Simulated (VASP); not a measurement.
# Al2Cu (Fm-3m) in VASP: further runs

Al2Cu is run at these levels: PBE; tasks: single point, relaxation of cell and atoms.

Program: VASP 6.6.1. These are calculated values, not measurements. Logs are shortened: lines on timing, memory, paths and dates and some standing lists are left out, and cuts for length are marked.

## Step 1: The cell of the first run

Symmetry: Fm-3m, No. 225, cubic system. The conventional cell has a = 5.783 Å, b = 5.783 Å, c = 5.783 Å, α = 90.00°, β = 90.00°, γ = 90.00°. Al (site symmetry -43m) has 4 Cu at 2.50 Å and 6 Al at 2.89 Å within 3.3 Å. Within 3.3 Å of Cu (site symmetry m-3m) lie 8 Al at 2.50 Å.

## Step 2: Single point, PBE

INCAR reads:

```
ALGO = Normal
EDIFF = 1E-6
ENCUT = 520
GGA = PE
ISIF = 2
ISMEAR = 0
LASPH = True
LCHARG = False
LREAL = False
LWAVE = False
NBANDS = 16
NELM = 100
PREC = Accurate
SIGMA = 0.1
```

KPOINTS reads:

```
k-points
0
Gamma
  12 12 12
```

POSCAR reads:

```
Al2Cu
1.0
    0.0000000000      2.8913107045      2.8913107045
    2.8913107045      0.0000000000      2.8913107045
    2.8913107045      2.8913107045      0.0000000000
Al Cu
2 1
Direct
    0.2500000000      0.2500000000      0.2500000000
    0.7500000000      0.7500000000      0.7500000000
    0.0000000000      0.0000000000      0.0000000000
```

Potentials or basis: VASP PAW PBE potentials, release 64 (Al, Cu).

Started as:

```
> cat potpaw_PBE.64/Al/POTCAR potpaw_PBE.64/Cu/POTCAR > POTCAR
> mpirun -np 1 vasp_std > vasp.out
```

OUTCAR:

```text
EDIFF = 1E-6
   ENCUT = 520
   GGA = PE
   ISIF = 2
   ISMEAR = 0
   LASPH = True
   LREAL = False
   NELM = 100
   PREC = Accurate

 ion  position               nearest neighbor table
   1  0.250  0.250  0.250-   3 2.50   3 2.50   3 2.50   3 2.50   2 2.89   2 2.89   2 2.89   2 2.89
                             2 2.89   2 2.89
   2  0.750  0.750  0.750-   3 2.50   3 2.50   3 2.50   3 2.50   1 2.89   1 2.89   1 2.89   1 2.89
                             1 2.89   1 2.89
   3  0.000  0.000  0.000-   2 2.50   2 2.50   2 2.50   1 2.50   1 2.50   1 2.50   2 2.50   1 2.50

  LATTYP: Found a face centered cubic cell.
 ALAT       =     5.7826214090

  Lattice vectors:

 A1 = (   0.0000000000,   2.8913107045,   2.8913107045)
 A2 = (   2.8913107045,   0.0000000000,   2.8913107045)
 A3 = (   2.8913107045,   2.8913107045,   0.0000000000)

Analysis of symmetry for initial positions (statically):
=====================================================================
 Subroutine PRICEL returns:
 Original cell was already a primitive cell.

 Routine SETGRP: Setting up the symmetry group for a
 face centered cubic supercell.

 Subroutine GETGRP returns: Found 48 space group operations
 (whereof 48 operations were pure point group operations)
 out of a pool of 48 trial point group operations.

The static configuration has the point symmetry O_h .

Analysis of symmetry for dynamics (positions and initial velocities):
=====================================================================
 Subroutine PRICEL returns:
 Original cell was already a primitive cell.

 Routine SETGRP: Setting up the symmetry group for a
 face centered cubic supercell.

 Subroutine GETGRP returns: Found 48 space group operations
 (whereof 48 operations were pure point group operations)
 out of a pool of 48 trial point group operations.

The dynamic configuration has the point symmetry O_h .

 Subroutine INISYM returns: Found 48 space group operations
 (whereof 48 operations are pure point group operations),
 and found     1 'primitive' translations

----------------------------------------------------------------------------------------

                                     Primitive cell

  volume of cell :      48.3409

  direct lattice vectors                    reciprocal lattice vectors
     0.000000000  2.891310704  2.891310704    -0.172931951  0.172931951  0.172931951
     2.891310704  0.000000000  2.891310704     0.172931951 -0.172931951  0.172931951
     2.891310704  2.891310704  0.000000000     0.172931951  0.172931951 -0.172931951

  length of vectors
     4.088930811  4.088930811  4.088930811     0.299526925  0.299526925  0.299526925

  position of ions in fractional coordinates (direct lattice)
     0.250000000  0.250000000  0.250000000
     0.750000000  0.750000000  0.750000000
     0.000000000  0.000000000  0.000000000

  ion indices of the primitive-cell ions
   primitive index   ion index
                 1           1
                 2           2
                 3           3

----------------------------------------------------------------------------------------

 KPOINTS: k-points

Automatic generation of k-mesh.
 Grid dimensions read from file:
 generate k-points for:   12   12   12

 Generating k-lattice:

  Cartesian coordinates                     Fractional coordinates (reciprocal lattice)
    -0.014410996  0.014410996  0.014410996     0.083333333  0.000000000  0.000000000
     0.014410996 -0.014410996  0.014410996     0.000000000  0.083333333  0.000000000
     0.014410996  0.014410996 -0.014410996     0.000000000  0.000000000  0.083333333

  Length of vectors
     0.024960577  0.024960577  0.024960577

  Shift w.r.t. Gamma in fractional coordinates (k-lattice)
     0.000000000  0.000000000  0.000000000

 Subroutine IBZKPT returns following result:
 ===========================================

 Found     72 irreducible k-points:

 Following reciprocal coordinates:
            Coordinates               Weight
  0.000000  0.000000  0.000000      1.000000
  0.083333  0.000000  0.000000      8.000000
  0.166667  0.000000  0.000000      8.000000
  0.250000  0.000000  0.000000      8.000000
  0.333333  0.000000  0.000000      8.000000
  0.416667  0.000000  0.000000      8.000000
[... 16 lines left out ...]
  0.500000  0.166667  0.000000     24.000000
 -0.416667  0.166667  0.000000     24.000000
 [... further k-points ...]
   k-points           NKPTS =     72   k-points in BZ     NKDIM =     72   number of bands    NBANDS=     16
   number of dos      NEDOS =    301   number of ions     NIONS =      3
   total plane-waves  NPLWV =  27000
   dimension x,y,z NGX =    30 NGY =   30 NGZ =   30
   dimension x,y,z NGXF=    60 NGYF=   60 NGZF=   60
   ions per type =               2   1
   NGX,Y,Z   is equivalent  to a cutoff of  12.20, 12.20, 12.20 a.u.
   NGXF,Y,Z  is equivalent  to a cutoff of  24.39, 24.39, 24.39 a.u.
 SYSTEM =  unknown system
   PREC   = accura    normal or accurate (medium, high low for compatibility)
   ISTART =      0    job   : 0-new  1-cont  2-samecut
   ICHARG =      2    charge: 1-file 2-atom 10-const
   ISPIN  =      1    spin polarized calculation?
   LNONCOLLINEAR =      F non collinear calculations
   LSORBIT =      F    spin-orbit coupling
   LASPH  =      T    aspherical Exc in radial PAW
   ENCUT  =  520.0 eV  38.22 Ry    6.18 a.u.   7.60  7.60  7.60*2*pi/ulx,y,z
   NELM   =    100;   NELMIN=  2; NELMDL= -5     # of ELM steps
   EDIFF  = 0.1E-05   stopping-criterion for ELM
   LREAL  =      F    real-space projection
   EDIFFG = 0.1E-04   stopping-criterion for IOM
   NSW    =      0    number of steps for IOM
   IBRION =     -1    ionic relax: 0-MD 1-quasi-New 2-CG
   NFREE  =      0    steps in history (QN), initial steepest desc. (CG)
   ISIF   =      2    stress and relaxation
   ISYM   =      2    0-nonsym 1-usesym 2-fastsym
   POTIM  = 0.5000    time-step for ionic-motion
   TEBEG  =    0.0;   TEEND  =   0.0 temperature during run
   PSTRESS=    0.0 pullay stress
   NELECT =      17.0000    total number of electrons
   NUPDOWN=      -1.0000    fix difference up-down
   EMIN   =  10.00;   EMAX   =-10.00  energy-range for DOS
   EFERMI =   0.00;   METHOD = LEGACY
   ISMEAR =     0;   SIGMA  =   0.10  broadening in eV -4-tet -1-fermi 0-gaus
   EFERMI_NEDOS =   21; number of points for ismear=-14 and -15
   IALGO  =     38    algorithm
   IMIX   =      4    mixing-type and parameters
     AMIX     =   0.40;   BMIX     =  1.00
     AMIX_MAG =   1.60;   BMIX_MAG =  1.00
  volume/ion in A,a.u.               =      16.11       108.74
  Fermi-wavevector in a.u.,A,eV,Ry     =   1.155544  2.183661 18.167604  1.335281
  Thomas-Fermi vector in A             =   2.292171
   LORBIT       =      0    0 simple, 1 ext, 2 COOP (PROOUT), +10 PAW based schemes
   GGA     = PE    functional components
   LHFCALC =     F    Hartree Fock is set to
   AEXX    =    0.0000 exact exchange contribution
   IVDW    =     0    specifies the selected vdW correction
   LEPSILON=     F    determine dielectric tensor
   LRPA    =     F    only Hartree local field effects (RPA)
 non-spin polarized calculation
 Gauss-broadening in eV      SIGMA  =   0.10
  energy-cutoff  :      520.00
  volume of cell :       48.34
 maximum number of plane-waves:      1319
   NGX = 15   NGY = 15   NGZ = 15

 number of electron      16.9999990 magnetization

 Free energy of the ion-electron system (eV)
  ---------------------------------------------------
  ext. energy  EPLUGINS =         0.00000000
  ---------------------------------------------------
  free energy    TOTEN  =       -11.74775936 eV

  energy without entropy =      -11.74211528  energy(sigma->0) =      -11.74493732

 E-fermi :   6.8744     XC(G=0): -10.4066

 val. band max:        6.8629527282   @ k =   0.5000   0.1667   0.0833
 cond. band min:       6.8744986211   @ k =   0.2500   0.1667   0.0000
 fundamental gap:      0.0115458929
 Fermi energy:         6.8744377227

 k-point     1 :       0.0000    0.0000    0.0000
  band No.  band energies     occupation
      1      -3.2202      2.00000
      2       2.4002      2.00000
      3       2.4002      2.00000
      4       2.4002      2.00000
      5       2.9487      2.00000
      6       2.9487      2.00000
[... 8 lines left out ...]
     15      13.7908      0.00000
     16      13.7908      0.00000

 k-point     2 :       0.0833    0.0000    0.0000
  band No.  band energies     occupation
      1      -3.1281      2.00000
      2       2.3691      2.00000
      3       2.4145      2.00000
      4       2.4145      2.00000
      5       2.9451      2.00000
      6       2.9451      2.00000
[... 8 lines left out ...]
     15      12.9401      0.00000
     16      13.5664      0.00000

 k-point     3 :       0.1667    0.0000    0.0000
  band No.  band energies     occupation
      1      -2.8531      2.00000
      2       2.2730      2.00000
      3       2.4517      2.00000
      4       2.4517      2.00000
      5       2.9388      2.00000
      6       2.9388      2.00000
[... 8 lines left out ...]
     15      12.8158      0.00000
     16      13.4188      0.00000

 k-point     4 :       0.2500    0.0000    0.0000
  band No.  band energies     occupation
      1      -2.4005      2.00000
      2       2.0889      2.00000
      3       2.4955      2.00000
      4       2.4955      2.00000
      5       2.9420      2.00000
      6       2.9420      2.00000
[... 8 lines left out ...]
     15      13.1026      0.00000
     16      14.5233      0.00000
[... 324 lines left out ...]
 k-point    22 :       0.4167    0.1667    0.0000
  band No.  band energies     occupation
      1      -1.2250      2.00000
      2       1.6336      2.00000
      3       2.5158      2.00000
      4       2.5986      2.00000
      5       2.9025      2.00000
      6       3.0286      2.00000
[... 8 lines left out ...]
     15      16.5880      0.00000
     16      17.6955      0.00000

 k-point    23 :       0.5000    0.1667    0.0000
  band No.  band energies     occupation
      1      -0.4663      2.00000
      2       0.9778      2.00000
      3       2.4839      2.00000
      4       2.6173      2.00000
      5       2.9931      2.00000
      6       3.0160      2.00000
[... 8 lines left out ...]
     15      16.6801      0.00000
     16      17.7160      0.00000

 k-point    24 :      -0.4167    0.1667    0.0000
  band No.  band energies     occupation
      1      -0.2499      2.00000
      2       0.7640      2.00000
      3       2.4603      2.00000
      4       2.6274      2.00000
      5       2.9105      2.00000
      6       2.9715      2.00000
[... 8 lines left out ...]
     15      15.2804      0.00000
     16      16.1916      0.00000

 [... further k-points ...]
[... 5 lines left out ...]
  --------------------------------------------------------------------------------------
  -------------------------------------------------------------------------------------
  Total        0.0313800      0.0313800      0.0313800      0.0000000     -0.0000000      0.0000000
  in kB        1.0400367      1.0400367      1.0400367      0.0000000     -0.0000000      0.0000000
  external PRESSURE =       1.0400367 kB  Pullay stress =       0.0000000 kB

 VOLUME and BASIS-vectors are now :
 -----------------------------------------------------------------------------
  energy-cutoff  :      520.00
  volume of cell :       48.34
      direct lattice vectors                 reciprocal lattice vectors
     0.000000000  2.891310704  2.891310704    -0.172931951  0.172931951  0.172931951
     2.891310704  0.000000000  2.891310704     0.172931951 -0.172931951  0.172931951
     2.891310704  2.891310704  0.000000000     0.172931951  0.172931951 -0.172931951

 POSITION                                       TOTAL-FORCE (eV/Angst)
 -----------------------------------------------------------------------------------
      1.44566      1.44566      1.44566         0.000000      0.000000      0.000000
      4.33697      4.33697      4.33697        -0.000000     -0.000000     -0.000000
      0.00000      0.00000      0.00000        -0.000000     -0.000000     -0.000000
 -----------------------------------------------------------------------------------
    total drift:                                0.000000     -0.000000     -0.000000

  FREE ENERGIE OF THE ION-ELECTRON SYSTEM (eV)
  ---------------------------------------------------
  free  energy   TOTEN  =       -11.7477593632 eV

  energy  without entropy=      -11.7421152791  energy(sigma->0) =      -11.74493732
```

It took 1.7 min on 1 thread of AMD EPYC 7R43 (Zen 3), shared host; peak memory 0.16 GiB.

Results:

```
Free energy : -11.7478 eV
Pressure    : 0.1 GPa
```

## Step 3: Relaxation of cell and atoms, PBE

INCAR reads:

```
ALGO     = Normal         # electronic algorithm
EDIFF    = 1E-7           # SCF threshold, eV
EDIFFG   = -0.01          # ionic threshold
ENCUT    = 600            # plane-wave cutoff, eV
GGA      = PE             # functional
IBRION   = 2              # ionic algorithm
ISIF     = 3              # what is computed and relaxed
ISMEAR   = 0              # smearing method
LASPH    = True           # aspherical terms in the spheres
LCHARG   = False          # write CHGCAR
LREAL    = False          # projectors in reciprocal space
LWAVE    = False          # write WAVECAR
NELM     = 80             # most SCF steps
NSW      = 80             # ionic steps
PREC     = Accurate       # precision mode
SIGMA    = 0.1            # smearing width, eV
```

KPOINTS is that of step 2.

POSCAR reads:

```
Al2Cu
1.0
    0.0000000000      2.8905732877      2.8905732877
    2.8905732877      0.0000000000      2.8905732877
    2.8905732877      2.8905732877      0.0000000000
Al Cu
2 1
Direct
    0.2500000000      0.2500000000      0.2500000000
    0.7500000000      0.7500000000      0.7500000000
    0.0000000000      0.0000000000      0.0000000000
```

Potentials or basis: VASP PAW PBE potentials, release 64 (Al, Cu).

Started as:

```
> cat potpaw_PBE.64/Al/POTCAR potpaw_PBE.64/Cu/POTCAR > POTCAR
> mpirun -np 1 vasp_std > vasp.out
```

Wall time 4.2 min (1 thread of AMD EPYC 7R43 (Zen 3), shared host); peak memory 0.21 GiB.

The run converged. Its results:

- Free energy: -11.7481 eV
- Relaxed volume: 16.15 Å³/atom
- Relaxed cell: a = 4.092 Å, b = 4.092 Å, c = 4.092 Å, α = 60.00°, β = 60.00°, γ = 60.00°
- Space group after relaxing (to 0.05 Å): Fm-3m (No. 225)
- Energy gained by relaxing: 0.0 meV/atom
- Ionic steps: 3
- Pressure after relaxing: 0.0 GPa

Step by step:
```
step  energy change (eV)  largest force (eV/Å)  pressure (GPa)  volume (Å³)
   1              0.0000                0.0000            0.31        48.30
   2             -0.0001                0.0000           -0.14        48.52
   3             -0.0001                0.0000            0.02        48.45
```

Final structure:
```yaml
crystal:
  lattice:
    - [0.00000, 2.89342, 2.89342]
    - [2.89342, 0.00000, 2.89342]
    - [2.89342, 2.89342, 0.00000]
  atoms:
    - { symbol: Al, position: [0.25000, 0.25000, 0.25000] }
    - { symbol: Al, position: [0.75000, 0.75000, 0.75000] }
    - { symbol: Cu, position: [0.00000, 0.00000, 0.00000] }
```

Levels at points of the mesh, in eV from the Fermi level:
| k point | band 7 | band 8 | band 9 | band 10 | band 11 | band 12 |
| --- | --- | --- | --- | --- | --- | --- |
| (0.00, 0.00, 0.00) | 2.87 | 2.87 | 2.87 | 2.95 | 2.95 | 2.95 |
| (0.50, 0.00, 0.00) | -3.86 | 0.64 | 0.64 | 2.90 | 2.90 | 3.68 |
| (0.50, 0.50, 0.00) | -3.65 | -1.92 | -1.92 | 0.28 | 1.59 | 8.97 |
